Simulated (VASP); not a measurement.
# S (I4_1/amd) in VASP: further runs

Runs on S. Level: PBE. Tasks: single point.

Everything below comes from runs of VASP 6.6.1. Logs are shortened: lines on timing, memory, paths and dates and some standing lists are left out, and cuts for length are marked.

### Step 1. The cell of the first run

It takes space group I4_1/amd (No. 141, tetragonal). Conventional cell: a = 4.622 Å, b = 4.622 Å, c = 3.592 Å, α = 90.00°, β = 90.00°, γ = 90.00°. Within 3.3 Å of S (site symmetry -4m2) lie 4 S at 2.48 Å.

### Step 2. Single point, PBE

The input, INCAR:

```
PREC = Accurate
ENCUT = 500
EDIFF = 1E-6
ISMEAR = 0
SIGMA = 0.1
LREAL = F
LASPH = T
NELM = 120
ALGO = Normal
ISIF = 2
LWAVE = F
LCHARG = F
GGA = PE
NBANDS = 13
GGA_COMPAT = F
```

The input, KPOINTS:

```
regular mesh
0
Gamma
  6 6 6
```

The input, POSCAR:

```
S
1.0
   -2.3107861660      2.3107861660      1.7958897848
    2.3107861660     -2.3107861660      1.7958897848
    2.3107861660      2.3107861660     -1.7958897848
S
2
Direct
    0.0000000000      0.0000000000      0.0000000000
    0.7500000000      0.2500000000      0.5000000000
```

Potentials or basis: VASP PAW PBE potentials, release 64 (S).

Run with:

```bash
cat potpaw_PBE.64/S/POTCAR > POTCAR
mpirun -np 1 vasp_std > vasp.out
```

OUTCAR:

```text
PREC = Accurate
   ENCUT = 500
   EDIFF = 1E-6
   ISMEAR = 0
   LREAL = F
   LASPH = T
   NELM = 120
   ISIF = 2
   GGA = PE

 ion  position               nearest neighbor table
   1  0.000  0.000  0.000-   2 2.48   2 2.48   2 2.48   2 2.48
   2  0.750  0.250  0.500-   1 2.48   1 2.48   1 2.48   1 2.48

  LATTYP: Found a body centered tetragonal cell.
 ALAT       =     4.6215723320
 C/A-ratio  =     0.7771769674

  Lattice vectors:

 A1 = (  -2.3107861660,   2.3107861660,   1.7958897848)
 A2 = (   2.3107861660,  -2.3107861660,   1.7958897848)
 A3 = (   2.3107861660,   2.3107861660,  -1.7958897848)

Analysis of symmetry for initial positions (statically):
=====================================================================
 Subroutine PRICEL returns:
 Original cell was already a primitive cell.

 Routine SETGRP: Setting up the symmetry group for a
 body centered tetragonal supercell.

 Subroutine GETGRP returns: Found 16 space group operations
 (whereof  8 operations were pure point group operations)
 out of a pool of 16 trial point group operations.

The static configuration has the point symmetry D_2d.
 The point group associated with its full space group is D_4h.

Analysis of symmetry for dynamics (positions and initial velocities):
=====================================================================
 Subroutine PRICEL returns:
 Original cell was already a primitive cell.

 Routine SETGRP: Setting up the symmetry group for a
 body centered tetragonal supercell.

 Subroutine GETGRP returns: Found 16 space group operations
 (whereof  8 operations were pure point group operations)
 out of a pool of 16 trial point group operations.

The dynamic configuration has the point symmetry D_2d.
 The point group associated with its full space group is D_4h.

 Subroutine INISYM returns: Found 16 space group operations
 (whereof  8 operations are pure point group operations),
 and found     1 'primitive' translations

----------------------------------------------------------------------------------------

                                     Primitive cell

  volume of cell :      38.3583

  direct lattice vectors                    reciprocal lattice vectors
    -2.310786166  2.310786166  1.795889785     0.000000000  0.216376577  0.278413522
     2.310786166 -2.310786166  1.795889785     0.216376577  0.000000000  0.278413522
     2.310786166  2.310786166 -1.795889785     0.216376577  0.216376577  0.000000000

  length of vectors
     3.728898702  3.728898702  3.728898702     0.352608724  0.352608724  0.306002689

  position of ions in fractional coordinates (direct lattice)
     0.000000000  0.000000000  0.000000000
     0.750000000  0.250000000  0.500000000

  ion indices of the primitive-cell ions
   primitive index   ion index
                 1           1
                 2           2

----------------------------------------------------------------------------------------

 KPOINTS: regular mesh

Automatic generation of k-mesh.
 Grid dimensions read from file:
 generate k-points for:    6    6    6

 Generating k-lattice:

  Cartesian coordinates                     Fractional coordinates (reciprocal lattice)
     0.000000000  0.036062763  0.046402254     0.166666667  0.000000000 -0.000000000
     0.036062763  0.000000000  0.046402254     0.000000000  0.166666667 -0.000000000
     0.036062763  0.036062763  0.000000000     0.000000000  0.000000000  0.166666667

  Length of vectors
     0.058768121  0.058768121  0.051000448

  Shift w.r.t. Gamma in fractional coordinates (k-lattice)
     0.000000000  0.000000000  0.000000000

 Subroutine IBZKPT returns following result:
 ===========================================

 Found     30 irreducible k-points:

 Following reciprocal coordinates:
            Coordinates               Weight
  0.000000  0.000000  0.000000      1.000000
  0.166667 -0.000000  0.000000      8.000000
  0.333333 -0.000000  0.000000      8.000000
  0.500000 -0.000000  0.000000      4.000000
  0.166667  0.166667  0.000000      8.000000
  0.333333  0.166667  0.000000     16.000000
[... 16 lines left out ...]
 -0.333333 -0.333333  0.166667      8.000000
 -0.166667 -0.333333  0.166667      8.000000
 [... further k-points ...]
   k-points           NKPTS =     30   k-points in BZ     NKDIM =     30   number of bands    NBANDS=     13
   number of dos      NEDOS =    301   number of ions     NIONS =      2
   total plane-waves  NPLWV =  21952
   dimension x,y,z NGX =    28 NGY =   28 NGZ =   28
   dimension x,y,z NGXF=    56 NGYF=   56 NGZF=   56
   ions per type =               2
   NGX,Y,Z   is equivalent  to a cutoff of  12.48, 12.48, 12.48 a.u.
   NGXF,Y,Z  is equivalent  to a cutoff of  24.97, 24.97, 24.97 a.u.
 SYSTEM =  unknown system
   PREC   = accura    normal or accurate (medium, high low for compatibility)
   ISTART =      0    job   : 0-new  1-cont  2-samecut
   ICHARG =      2    charge: 1-file 2-atom 10-const
   ISPIN  =      1    spin polarized calculation?
   LNONCOLLINEAR =      F non collinear calculations
   LSORBIT =      F    spin-orbit coupling
   LASPH  =      T    aspherical Exc in radial PAW
   ENCUT  =  500.0 eV  36.75 Ry    6.06 a.u.   6.80  6.80  6.80*2*pi/ulx,y,z
   NELM   =    120;   NELMIN=  2; NELMDL= -5     # of ELM steps
   EDIFF  = 0.1E-05   stopping-criterion for ELM
   LREAL  =      F    real-space projection
   EDIFFG = 0.1E-04   stopping-criterion for IOM
   NSW    =      0    number of steps for IOM
   IBRION =     -1    ionic relax: 0-MD 1-quasi-New 2-CG
   NFREE  =      0    steps in history (QN), initial steepest desc. (CG)
   ISIF   =      2    stress and relaxation
   ISYM   =      2    0-nonsym 1-usesym 2-fastsym
   POTIM  = 0.5000    time-step for ionic-motion
   TEBEG  =    0.0;   TEEND  =   0.0 temperature during run
   PSTRESS=    0.0 pullay stress
   NELECT =      12.0000    total number of electrons
   NUPDOWN=      -1.0000    fix difference up-down
   EMIN   =  10.00;   EMAX   =-10.00  energy-range for DOS
   EFERMI =   0.00;   METHOD = LEGACY
   ISMEAR =     0;   SIGMA  =   0.10  broadening in eV -4-tet -1-fermi 0-gaus
   EFERMI_NEDOS =   21; number of points for ismear=-14 and -15
   IALGO  =     38    algorithm
   IMIX   =      4    mixing-type and parameters
     AMIX     =   0.40;   BMIX     =  1.00
     AMIX_MAG =   1.60;   BMIX_MAG =  1.00
  volume/ion in A,a.u.               =      19.18       129.43
  Fermi-wavevector in a.u.,A,eV,Ry     =   1.111345  2.100137 16.804385  1.235087
  Thomas-Fermi vector in A             =   2.247907
   LORBIT       =      0    0 simple, 1 ext, 2 COOP (PROOUT), +10 PAW based schemes
   GGA     = PE    functional components
   LHFCALC =     F    Hartree Fock is set to
   AEXX    =    0.0000 exact exchange contribution
   IVDW    =     0    specifies the selected vdW correction
   LEPSILON=     F    determine dielectric tensor
   LRPA    =     F    only Hartree local field effects (RPA)
 non-spin polarized calculation
 Gauss-broadening in eV      SIGMA  =   0.10
  energy-cutoff  :      500.00
  volume of cell :       38.36
 maximum number of plane-waves:       995
   NGX = 13   NGY = 13   NGZ = 13

 number of electron      11.9999999 magnetization

 Free energy of the ion-electron system (eV)
  ---------------------------------------------------
  ext. energy  EPLUGINS =         0.00000000
  ---------------------------------------------------
  free energy    TOTEN  =        -6.80894323 eV

  energy without entropy =       -6.80633967  energy(sigma->0) =       -6.80764145

 E-fermi :   5.6436     XC(G=0): -10.0007

 val. band max:        5.6421052426   @ k =   0.3333   0.1667   0.1667
 cond. band min:       5.8155026538   @ k =   0.5000   0.3333   0.0000
 fundamental gap:      0.1733974112
 Fermi energy:         5.6436436785

 k-point     1 :       0.0000    0.0000    0.0000
  band No.  band energies     occupation
      1     -10.7888      2.00000
      2      -3.3252      2.00000
      3       0.9185      2.00000
      4       0.9185      2.00000
      5       4.1763      2.00000
      6       4.5866      2.00000
      7       6.9571      0.00000
      8       6.9571      0.00000
      9      10.0242      0.00000
     10      12.9967      0.00000
     11      14.3426      0.00000
     12      15.5423      0.00000
     13      15.5423      0.00000

 k-point     2 :       0.1667   -0.0000    0.0000
  band No.  band energies     occupation
      1     -10.4540      2.00000
      2      -4.0151      2.00000
      3       0.6415      2.00000
      4       1.4211      2.00000
      5       3.3978      2.00000
      6       4.0982      2.00000
      7       6.7407      0.00000
      8       6.9236      0.00000
      9      10.7778      0.00000
     10      13.8748      0.00000
     11      14.2667      0.00000
     12      15.7260      0.00000
     13      15.8478      0.00000

 k-point     3 :       0.3333   -0.0000    0.0000
  band No.  band energies     occupation
      1      -9.5700      2.00000
      2      -5.3286      2.00000
      3       0.1808      2.00000
      4       1.1095      2.00000
      5       2.1629      2.00000
      6       4.5083      2.00000
      7       6.1914      0.00000
      8       7.0945      0.00000
      9      12.8537      0.00000
     10      13.1243      0.00000
     11      15.5363      0.00000
     12      16.9368      0.00000
     13      18.3368      0.00000
[... 305 lines left out ...]
 k-point    23 :      -0.3333   -0.3333    0.1667
  band No.  band energies     occupation
      1      -8.4707      2.00000
      2      -6.3251      2.00000
      3      -1.0710      2.00000
      4       0.0211      2.00000
      5       2.1902      2.00000
      6       3.8918      2.00000
      7       7.7998      0.00000
      8       7.8753      0.00000
      9      14.2314      0.00000
     10      15.6796      0.00000
     11      15.8206      0.00000
     12      16.9923      0.00000
     13      17.0109      0.00000

 k-point    24 :      -0.1667   -0.3333    0.1667
  band No.  band energies     occupation
      1      -9.2289      2.00000
      2      -5.2373      2.00000
      3      -0.1313      2.00000
      4      -0.0839      2.00000
      5       2.0541      2.00000
      6       3.6256      2.00000
      7       6.6077      0.00000
      8       7.3853      0.00000
      9      13.0597      0.00000
     10      14.8347      0.00000
     11      16.6220      0.00000
     12      18.4812      0.00000
     13      18.6635      0.00000

 [... further k-points ...]

------------------------ aborting loop because EDIFF is reached ----------------------------------------

  FORCE on cell =-STRESS in cart. coord.  units (eV):
  Direction    XX          YY          ZZ          XY          YZ          ZX
  --------------------------------------------------------------------------------------
  -------------------------------------------------------------------------------------
  Total        0.0337923      0.0337923     -0.0388494      0.0000000      0.0000000      0.0000000
  in kB        1.4114638      1.4114638     -1.6226888      0.0000000      0.0000000      0.0000000
  external PRESSURE =       0.4000796 kB  Pullay stress =       0.0000000 kB

 VOLUME and BASIS-vectors are now :
 -----------------------------------------------------------------------------
  energy-cutoff  :      500.00
  volume of cell :       38.36
      direct lattice vectors                 reciprocal lattice vectors
    -2.310786166  2.310786166  1.795889785     0.000000000  0.216376577  0.278413522
     2.310786166 -2.310786166  1.795889785     0.216376577  0.000000000  0.278413522
     2.310786166  2.310786166 -1.795889785     0.216376577  0.216376577  0.000000000

 POSITION                                       TOTAL-FORCE (eV/Angst)
 -----------------------------------------------------------------------------------
      0.00000      0.00000      0.00000        -0.000000      0.000000      0.000000
     -0.00000      2.31079      0.89794         0.000000     -0.000000     -0.000000
 -----------------------------------------------------------------------------------
    total drift:                                0.000000     -0.000000      0.000000

  FREE ENERGIE OF THE ION-ELECTRON SYSTEM (eV)
  ---------------------------------------------------
  free  energy   TOTEN  =        -6.8089432302 eV

  energy  without entropy=       -6.8063396691  energy(sigma->0) =       -6.80764145
```

Wall time 18 s (1 thread of Intel Xeon 8259CL, shared host); peak memory 0.15 GiB.

What came out:

| Property | Result |
| --- | --- |
| Free energy | -6.8089 eV |
| Pressure | 0.0 GPa |
| Band gap on the k mesh | zero (bands 6 and 7 overlap by 0.23 eV) |

Stress tensor (GPa, compression positive):
```
 0.14  0.00  0.00
 0.00  0.14  0.00
 0.00  0.00 -0.16
```

Levels at points of the mesh, in eV from the Fermi level:
```csv
k point,band 4,band 5,band 6,band 7,band 8,band 9
"(0.00, 0.00, 0.00)",-4.73,-1.47,-1.06,1.31,1.31,4.38
"(0.50, 0.00, 0.00)",-5.15,-3.77,-0.46,0.27,1.26,8.00
"(0.50, 0.50, 0.00)",-3.84,-1.41,-1.41,0.67,0.67,5.87
"(0.50, 0.50, 0.50)",-7.29,-2.08,-2.08,3.80,3.80,8.66
```

Caveat: the k points lie up to 0.37 Å⁻¹ apart.

### Step 3. Single point, PBE

This run uses another cell than the first one, of 28.44 Å³/atom.

The input, INCAR:

```
PREC = Accurate
ENCUT = 500
EDIFF = 1E-6
ISMEAR = 0
SIGMA = 0.1
LREAL = False
LASPH = True
NELM = 120
ALGO = Normal
ISIF = 2
LWAVE = False
LCHARG = False
GGA = PE
NBANDS = 13
GGA_COMPAT = False
```

KPOINTS is that of step 2.

The input, POSCAR:

```
S
1.0
   -2.9648654711      2.9648654711      1.6173888443
    2.9648654711     -2.9648654711      1.6173888443
    2.9648654711      2.9648654711     -1.6173888443
S
2
Direct
    0.0000000000      0.0000000000      0.0000000000
    0.7500000000      0.2500000000      0.5000000000
```

Potentials or basis: VASP PAW PBE potentials, release 64 (S).

Run with:

```bash
cat potpaw_PBE.64/S/POTCAR > POTCAR
mpirun -np 1 vasp_std > vasp.out
```

It took 32 s on 1 thread of Intel Xeon 8259CL, shared host; peak memory 0.19 GiB.

Results (log left out):

- Free energy: -4.9973 eV
- Pressure: -12.8 GPa
- Band gap on the k mesh: zero (bands 6 and 7 overlap by 1.13 eV)

Stress tensor (GPa, compression positive):
```
-14.07   0.00   0.00
  0.00 -14.07   0.00
  0.00   0.00 -10.22
```

Levels at points of the mesh, in eV from the Fermi level:
```csv
k point,band 4,band 5,band 6,band 7,band 8,band 9
"(0.00, 0.00, 0.00)",-2.66,0.84,0.87,0.87,0.87,5.86
"(0.50, 0.00, 0.00)",-2.38,-2.28,-0.61,-0.07,0.75,7.47
"(0.50, 0.50, 0.00)",-1.44,-1.34,-1.34,0.93,0.93,9.03
"(0.50, 0.50, 0.50)",-3.85,0.72,0.72,1.51,1.51,9.40
```

Caveat: the k points lie up to 0.37 Å⁻¹ apart, too coarse for converged energies and pressures of a metal.

The gap in the log of VASP goes by the Fermi energy; the results here count the filled bands.